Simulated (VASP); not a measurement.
# MgTi (P-6m2) in VASP: notebook

MgTi is run at these levels: LDA; tasks: single point.

Everything below comes from runs of VASP 6.6.1. Logs are shortened: lines on timing, memory, paths and dates and some standing lists are left out, and cuts for length are marked.

## 1. The cell of the first run

Symmetry: P-6m2, No. 187, hexagonal system. Conventional cell: a = 2.894 Å, b = 2.894 Å, c = 5.259 Å, α = 90.00°, β = 90.00°, γ = 120.00°. Mg (site symmetry -6m2) has 6 Mg at 2.89 Å and 6 Ti at 3.12 Å within 3.8 Å. Within 3.8 Å of Ti (site symmetry -6m2) lie 6 Ti at 2.89 Å and 6 Mg at 3.12 Å.

## 2. Single point, LDA, collinear spin, zero start

File INCAR:

```
SYSTEM = MgTi
PREC = Accurate
ENCUT = 520
EDIFF = 1E-7
ISMEAR = -1
SIGMA = 0.03
LREAL = .FALSE.
LASPH = .TRUE.
NELM = 150
ALGO = Normal
ISIF = 2
LWAVE = .FALSE.
LCHARG = .TRUE.
ISPIN = 2
MAGMOM = 0 0
LORBIT = 11
NUPDOWN = 0.0
LMAXMIX = 4
LELF = .TRUE.
LVHAR = .TRUE.
NBANDS = 18
```

File KPOINTS:

```
regular mesh
0
G
  13 13 6
  0 0 0
```

File POSCAR:

```
MgTi
1.0
    2.8943431265      0.0000000000      0.0000000000
   -1.4471715632      2.5065746748      0.0000000000
    0.0000000000      0.0000000000      5.2589210000
Mg Ti
1 1
Direct
    0.0000000000      0.0000000000      0.0000000000
    0.6666666667      0.3333333333      0.5000000000
```

Potentials or basis: VASP PAW LDA potentials, release 64 (Mg, Ti_sv).

Run with:

```
cat potpaw_LDA.64/Mg/POTCAR potpaw_LDA.64/Ti_sv/POTCAR > POTCAR
mpirun -np 1 vasp_std > vasp.out
```

OUTCAR:

```text
SYSTEM = MgTi
   PREC = Accurate
   ENCUT = 520
   EDIFF = 1E-7
   ISMEAR = -1
   LREAL = .FALSE.
   LASPH = .TRUE.
   NELM = 150
   ISIF = 2
   ISPIN = 2
   LORBIT = 11
   NUPDOWN = 0.0

 ion  position               nearest neighbor table
   1  0.000  0.000  0.000-   2 3.12   2 3.12   2 3.12   2 3.12   2 3.12   2 3.12
   2  0.667  0.333  0.500-   1 3.12   1 3.12   1 3.12   1 3.12   1 3.12   1 3.12

  LATTYP: Found a hexagonal cell.
 ALAT       =     2.8943431265
 C/A-ratio  =     1.8169652906

  Lattice vectors:

 A1 = (   2.8943431265,   0.0000000000,   0.0000000000)
 A2 = (  -1.4471715632,   2.5065746748,   0.0000000000)
 A3 = (   0.0000000000,   0.0000000000,   5.2589210000)

Analysis of symmetry for initial positions (statically):
=====================================================================
 Subroutine PRICEL returns:
 Original cell was already a primitive cell.

 Routine SETGRP: Setting up the symmetry group for a
 hexagonal supercell.

 Subroutine GETGRP returns: Found 12 space group operations
 (whereof 12 operations were pure point group operations)
 out of a pool of 24 trial point group operations.

The static configuration has the point symmetry D_3h.

Analysis of symmetry for dynamics (positions and initial velocities):
=====================================================================
 Subroutine PRICEL returns:
 Original cell was already a primitive cell.

 Routine SETGRP: Setting up the symmetry group for a
 hexagonal supercell.

 Subroutine GETGRP returns: Found 12 space group operations
 (whereof 12 operations were pure point group operations)
 out of a pool of 24 trial point group operations.

The dynamic configuration has the point symmetry D_3h.

Analysis of structural, dynamic, and magnetic symmetry:
=====================================================================
 Subroutine PRICEL returns:
 Original cell was already a primitive cell.

 Routine SETGRP: Setting up the symmetry group for a
 hexagonal supercell.

 Subroutine GETGRP returns: Found 12 space group operations
 (whereof 12 operations were pure point group operations)
 out of a pool of 24 trial point group operations.

The overall configuration has the point symmetry D_3h.

 Subroutine INISYM returns: Found 12 space group operations
 (whereof 12 operations are pure point group operations),
 and found     1 'primitive' translations

----------------------------------------------------------------------------------------

                                     Primitive cell

  volume of cell :      38.1529

  direct lattice vectors                    reciprocal lattice vectors
     2.894343126  0.000000000  0.000000000     0.345501537  0.199475406  0.000000000
    -1.447171563  2.506574675  0.000000000     0.000000000  0.398950811  0.000000000
     0.000000000  0.000000000  5.258921000     0.000000000  0.000000000  0.190153075

  length of vectors
     2.894343126  2.894343126  5.258921000     0.398950811  0.398950811  0.190153075

  position of ions in fractional coordinates (direct lattice)
     0.000000000  0.000000000  0.000000000
     0.666666667  0.333333333  0.500000000

  ion indices of the primitive-cell ions
   primitive index   ion index
                 1           1
                 2           2

----------------------------------------------------------------------------------------

 KPOINTS: regular mesh

Automatic generation of k-mesh.
 Grid dimensions read from file:
 generate k-points for:   13   13    6

 Generating k-lattice:

  Cartesian coordinates                     Fractional coordinates (reciprocal lattice)
     0.026577041  0.015344262  0.000000000     0.076923077  0.000000000  0.000000000
     0.000000000  0.030688524  0.000000000     0.000000000  0.076923077  0.000000000
     0.000000000  0.000000000  0.031692179     0.000000000  0.000000000  0.166666667

  Length of vectors
     0.030688524  0.030688524  0.031692179

  Shift w.r.t. Gamma in fractional coordinates (k-lattice)
     0.000000000  0.000000000  0.000000000

 Subroutine IBZKPT returns following result:
 ===========================================

 Found     84 irreducible k-points:

 Following reciprocal coordinates:
            Coordinates               Weight
  0.000000  0.000000  0.000000      1.000000
  0.076923  0.000000  0.000000      6.000000
  0.153846  0.000000  0.000000      6.000000
  0.230769  0.000000  0.000000      6.000000
  0.307692  0.000000  0.000000      6.000000
  0.384615  0.000000  0.000000      6.000000
[... 16 lines left out ...]
  0.076923  0.000000  0.166667     12.000000
  0.153846  0.000000  0.166667     12.000000
 [... further k-points ...]
   k-points           NKPTS =     84   k-points in BZ     NKDIM =     84   number of bands    NBANDS=     18
   number of dos      NEDOS =    301   number of ions     NIONS =      2
   total plane-waves  NPLWV =  23040
   dimension x,y,z NGX =    24 NGY =   24 NGZ =   40
   dimension x,y,z NGXF=    48 NGYF=   48 NGZF=   80
   ions per type =               1   1
   NGX,Y,Z   is equivalent  to a cutoff of  13.79, 13.79, 12.64 a.u.
   NGXF,Y,Z  is equivalent  to a cutoff of  27.57, 27.57, 25.29 a.u.
 SYSTEM =  MgTi
   PREC   = accura    normal or accurate (medium, high low for compatibility)
   ISTART =      0    job   : 0-new  1-cont  2-samecut
   ICHARG =      2    charge: 1-file 2-atom 10-const
   ISPIN  =      2    spin polarized calculation?
   LNONCOLLINEAR =      F non collinear calculations
   LSORBIT =      F    spin-orbit coupling
   LASPH  =      T    aspherical Exc in radial PAW
   ENCUT  =  520.0 eV  38.22 Ry    6.18 a.u.   5.38  5.38  9.78*2*pi/ulx,y,z
   NELM   =    150;   NELMIN=  2; NELMDL= -5     # of ELM steps
   EDIFF  = 0.1E-06   stopping-criterion for ELM
   LREAL  =      F    real-space projection
   EDIFFG = 0.1E-05   stopping-criterion for IOM
   NSW    =      0    number of steps for IOM
   IBRION =     -1    ionic relax: 0-MD 1-quasi-New 2-CG
   NFREE  =      0    steps in history (QN), initial steepest desc. (CG)
   ISIF   =      2    stress and relaxation
   ISYM   =      2    0-nonsym 1-usesym 2-fastsym
   POTIM  = 0.5000    time-step for ionic-motion
   TEBEG  =    0.0;   TEEND  =   0.0 temperature during run
   PSTRESS=    0.0 pullay stress
   NELECT =      14.0000    total number of electrons
   NUPDOWN=       0.0000    fix difference up-down
   EMIN   =  10.00;   EMAX   =-10.00  energy-range for DOS
   EFERMI =   0.00;   METHOD = LEGACY
   ISMEAR =    -1;   SIGMA  =   0.03  broadening in eV -4-tet -1-fermi 0-gaus
   EFERMI_NEDOS =   21; number of points for ismear=-14 and -15
   IALGO  =     38    algorithm
   IMIX   =      4    mixing-type and parameters
     AMIX     =   0.40;   BMIX     =  1.00
     AMIX_MAG =   1.60;   BMIX_MAG =  1.00
  volume/ion in A,a.u.               =      19.08       128.73
  Fermi-wavevector in a.u.,A,eV,Ry     =   1.172038  2.214831 18.689961  1.373673
  Thomas-Fermi vector in A             =   2.308473
   LORBIT       =     11    0 simple, 1 ext, 2 COOP (PROOUT), +10 PAW based schemes
   GGA     = CA    functional components
   LHFCALC =     F    Hartree Fock is set to
   AEXX    =    0.0000 exact exchange contribution
   IVDW    =     0    specifies the selected vdW correction
   LEPSILON=     F    determine dielectric tensor
   LRPA    =     F    only Hartree local field effects (RPA)
 spin polarized calculation
  energy-cutoff  :      520.00
  volume of cell :       38.15
 maximum number of plane-waves:      1063
 NGX is ok and might be reduce to    24

 number of electron      13.9999996 magnetization       0.0000000

 number of electron      13.9999996 magnetization      -0.0000000

 Free energy of the ion-electron system (eV)
  ---------------------------------------------------
  ext. energy  EPLUGINS =         0.00000000
  ---------------------------------------------------
  free energy    TOTEN  =        -9.98517805 eV

  energy without entropy =       -9.97950248  energy(sigma->0) =       -9.98234026

 E-fermi :   5.0643     XC(G=0): -10.3079

 val. band max:        5.0455949313   @ k =   0.3846   0.1538   0.0000
 cond. band min:       5.0649986289   @ k =   0.4615   0.0769   0.1667
 fundamental gap:      0.0194036976
 Fermi energy:         5.0643352933

 spin component 1

 k-point     1 :       0.0000    0.0000    0.0000
  band No.  band energies     occupation
      1     -50.9728      1.00000
      2     -27.6769      1.00000
      3     -27.2651      1.00000
      4     -27.2651      1.00000
      5      -1.6366      1.00000
      6       2.7492      1.00000
[... 10 lines left out ...]
     17      21.4397      0.00000
     18      22.0139      0.00000
[... 463 lines left out ...]
 k-point    24 :       0.1538    0.0000    0.1667
  band No.  band energies     occupation
      1     -50.9537      1.00000
      2     -27.6591      1.00000
      3     -27.3844      1.00000
      4     -27.2923      1.00000
      5      -0.8966      1.00000
      6       2.5893      1.00000
[... 10 lines left out ...]
     17      20.1133      0.00000
     18      22.5088      0.00000

 [... further k-points ...]

 spin component 2

 k-point     1 :       0.0000    0.0000    0.0000
  band No.  band energies     occupation
      1     -50.9728      1.00000
      2     -27.6769      1.00000
      3     -27.2651      1.00000
      4     -27.2651      1.00000
      5      -1.6366      1.00000
      6       2.7492      1.00000
[... 10 lines left out ...]
     17      21.4397      0.00000
     18      22.0139      0.00000
[... 463 lines left out ...]
 k-point    24 :       0.1538    0.0000    0.1667
  band No.  band energies     occupation
      1     -50.9537      1.00000
      2     -27.6591      1.00000
      3     -27.3844      1.00000
      4     -27.2923      1.00000
      5      -0.8966      1.00000
      6       2.5893      1.00000
[... 10 lines left out ...]
     17      20.1133      0.00000
     18      22.5098      0.00000

 [... further k-points ...]

------------------------ aborting loop because EDIFF is reached ----------------------------------------

  FORCE on cell =-STRESS in cart. coord.  units (eV):
  Direction    XX          YY          ZZ          XY          YZ          ZX
  --------------------------------------------------------------------------------------
  -------------------------------------------------------------------------------------
  Total       -1.2589840     -1.2589840     -1.2840601     -0.0000000      0.0000000      0.0000000
  in kB      -52.8692899    -52.8692899    -53.9223279     -0.0000000      0.0000000      0.0000000
  external PRESSURE =     -53.2203025 kB  Pullay stress =       0.0000000 kB

 VOLUME and BASIS-vectors are now :
 -----------------------------------------------------------------------------
  energy-cutoff  :      520.00
  volume of cell :       38.15
      direct lattice vectors                 reciprocal lattice vectors
     2.894343126  0.000000000  0.000000000     0.345501537  0.199475406  0.000000000
    -1.447171563  2.506574675  0.000000000     0.000000000  0.398950811  0.000000000
     0.000000000  0.000000000  5.258921000     0.000000000  0.000000000  0.190153075

 POSITION                                       TOTAL-FORCE (eV/Angst)
 -----------------------------------------------------------------------------------
      0.00000      0.00000      0.00000         0.000000     -0.000000      0.000000
      1.44717      0.83552      2.62946        -0.000000      0.000000      0.000000
 -----------------------------------------------------------------------------------
    total drift:                               -0.000000      0.000000      0.000000

  FREE ENERGIE OF THE ION-ELECTRON SYSTEM (eV)
  ---------------------------------------------------
  free  energy   TOTEN  =        -9.9851780487 eV

  energy  without entropy=       -9.9795024762  energy(sigma->0) =       -9.98234026

 total charge

# of ion       s       p       d       tot
------------------------------------------
    1        0.229   0.171   0.018   0.418
    2        2.231   6.067   1.928  10.226
--------------------------------------------------
tot          2.460   6.239   1.946  10.644

 magnetization (x)

# of ion       s       p       d       tot
------------------------------------------
    1       -0.000  -0.000   0.000  -0.000
    2       -0.000  -0.000  -0.000  -0.000
--------------------------------------------------
tot         -0.000  -0.000  -0.000  -0.000
```

Run time: 95 s. Hardware: 1 thread of Intel Xeon 8259CL, shared host; peak memory 0.22 GiB.

What came out:

```yaml
Free_energy: -9.9852 eV
Pressure: -5.3 GPa
Net_moment: 0.00 μB per cell
Valence_electrons_inside_the_program's_atomic_spheres: Mg 0.42; Ti 10.23
```

Caveat: the cell stands under tension; the total moment is fixed, so each spin has its own Fermi level.

## 3. Single point, LDA, collinear spin, zero start

File INCAR:

```
SYSTEM = MgTi
PREC = Accurate
ENCUT = 520
EDIFF = 1E-6
ISMEAR = -1
SIGMA = 0.03
LREAL = .False.
LASPH = .True.
NELM = 150
ALGO = Normal
ISIF = 2
LWAVE = .False.
LCHARG = .False.
ISPIN = 2
MAGMOM = 0 0
LORBIT = 11
NUPDOWN = 0.0
LMAXMIX = 4
GGA = CA
NBANDS = 18
```

File KPOINTS:

```
regular mesh
0
Gamma
  13 13 6
  0 0 0
```

POSCAR is that of step 2.

Potentials or basis: VASP PAW LDA potentials, release 64 (Mg, Ti_sv).

Run with:

```
cat potpaw_LDA.64/Mg/POTCAR potpaw_LDA.64/Ti_sv/POTCAR > POTCAR
mpirun -np 1 vasp_std > vasp.out
```

Wall time 72 s (1 thread of Intel Xeon 8259CL, shared host); peak memory 0.22 GiB.

The run converged. Its results:

```
Free energy                                           : -9.9852 eV
Pressure                                              : -5.5 GPa
Net moment                                            : 0.00 μB per cell
Valence electrons inside the program's atomic spheres : Mg 0.42; Ti 10.23
```

Stress tensor (GPa, compression positive):
```
-5.45  0.00  0.00
 0.00 -5.45  0.00
 0.00  0.00 -5.53
```

Caveat: the cell stands under tension; the total moment is fixed, so each spin has its own Fermi level.
